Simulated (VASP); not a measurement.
Input of a VASP 6.6.1 run:

INCAR

```
PREC     = Accurate       # precision mode
ENCUT    = 520            # plane-wave cutoff, eV
EDIFF    = 1E-6           # SCF threshold, eV
ISMEAR   = -1             # smearing method
SIGMA    = 0.01           # smearing width, eV
LREAL    = False          # projectors in reciprocal space
LASPH    = True           # aspherical terms in the spheres
NELM     = 120            # most SCF steps
ALGO     = Normal         # electronic algorithm
ISIF     = 2              # what is computed and relaxed
LWAVE    = False          # write WAVECAR
LCHARG   = False          # write CHGCAR
GGA      = PE             # functional
NELECT   = 184.0        
NBANDS   = 109            # bands
GGA_COMPAT= False
```

Contents of KPOINTS:

```
regular mesh
0
Gamma
  1 1 1
```

POSCAR

```
Hf8O17
1.0
   -0.8929106200      5.2124939800      5.2775973300
    4.2687115500      0.0000000000      5.2725637200
    5.1616221700      5.2124939800     -0.0050336100
Hf O
8 17
Direct
    0.4289813122      0.2991952621     -0.0062157401
    0.9905348826      0.7400687370      0.4825213990
   -0.0313313403      0.7849889886      0.9584103966
    0.5039129456      0.3084565574      0.4329834842
    0.0612892762      0.2054901208      0.5029941573
    0.5164124391      0.7611721525      1.0035710910
    0.5246011085      0.7308038321      0.5318611188
    0.9663645412      0.2395604016      0.0479585487
    0.1173518807      0.8358917173      0.6286372782
    0.6189547098      0.3409354519      0.1119710264
    0.1099323881      0.4384309210      0.1324786352
    0.6116513077      0.9365434968      0.6078284700
    0.3827775839      0.6684753641      0.8631791548
    0.8934263299      0.1508629745      0.3709185356
    0.3787361060      0.0754930351      0.3487555736
    0.8699600501      0.5910913217      0.8704479072
    0.2841047666      0.0926705638     -0.0107258418
    0.8244386716      0.5230445835      0.5441873694
    0.0074551383      0.1094665078      0.8227407365
    0.6283226557      0.6069178272      0.2767172385
    0.1949991896      0.3776600408      0.5572207679
    0.6683122774      0.9902617337      0.9464740480
    0.4779015797      0.4000323104      0.6730651213
    0.8990982917      0.8938917902      0.2066441844
    0.2777197128      0.6914417959      0.2649673408
```

Potentials or basis: VASP PAW PBE potentials, release 64 (Hf_pv, O).

The run is started by

```bash
$ cat potpaw_PBE.64/Hf_pv/POTCAR potpaw_PBE.64/O/POTCAR > POTCAR
$ mpirun -np 1 vasp_gam > vasp.out
```

(1) Predict the largest force.

Results:

(1) 0.232 eV/Å.

Caveat: the k points lie up to 1.11 Å⁻¹ apart; the cell carries a net charge on a neutralising background, which shifts energy and pressure.

Timing: the PBE single point behind this (25 atoms in its input) took 74 s on one MPI rank of AMD EPYC 7R43 (Zen 3). The host was shared with other jobs, which can slow a run.
